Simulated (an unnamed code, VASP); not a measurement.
## TaN in VASP and in the unnamed code

```
Ta N
1.0
     5.17816    0.00000    0.00000
    -2.58908    4.48442    0.00000
     0.00000    0.00000    2.89557
Ta N
3 3
Direct
  0.00000 0.00000 0.00000
  0.33333 0.66667 0.50000
  0.66667 0.33333 0.50000
  0.39343 0.00000 0.00000
  0.60657 0.60657 0.00000
  0.00000 0.39343 0.00000
```

Alike in both runs: functional PBEsol; k mesh 9 × 9 × 12; occupations gaussian, width 0.1 eV; no spin polarisation.

The unnamed code relaxed the structure, and its values are those at the end. VASP's run is a single point on that final structure, the one shown.

|  | VASP | unnamed code |
| --- | --- | --- |
| version | VASP 6.6.1 | unnamed code |
| potentials or method | VASP PAW PBE potentials, release 64 (Ta_sv_GW, N) | scalar-relativistic, plane waves, PAW |
| plane-wave cutoff (eV) | 700 | 420 |
| valence electrons in the cell | 54 | 54 |

The unnamed code gave:

```
gap on the k mesh at the Fermi level (eV) : none
pressure (GPa)                            : 0.0
```

Question: Estimate VASP's values.

Answer: gap on the k mesh at the Fermi level (eV): none; pressure (GPa): 0.2.

VASP's potentials were made for PBE, not for PBEsol, and the unnamed code warns of the same on its side. A gap of «none» marks a metal or a gap that the smearing closes. The functional is the same, so the differences come from potentials, cutoffs and numerics.

Neither program's run includes spin-orbit coupling.

Time and hardware:

- unnamed code: 32 s of wall time on 4 threads of an Arm Neoverse V2, started by `dft run input.yaml --threads 4 --pin off --max-ram 10240MiB --backend cpu --events-out ev --progress --plain --runs-dir out`.

Each run was timed once on a shared host, so it is rough. The unnamed code's time covers its whole relaxation, of 9 steps. The unnamed code was a development build.
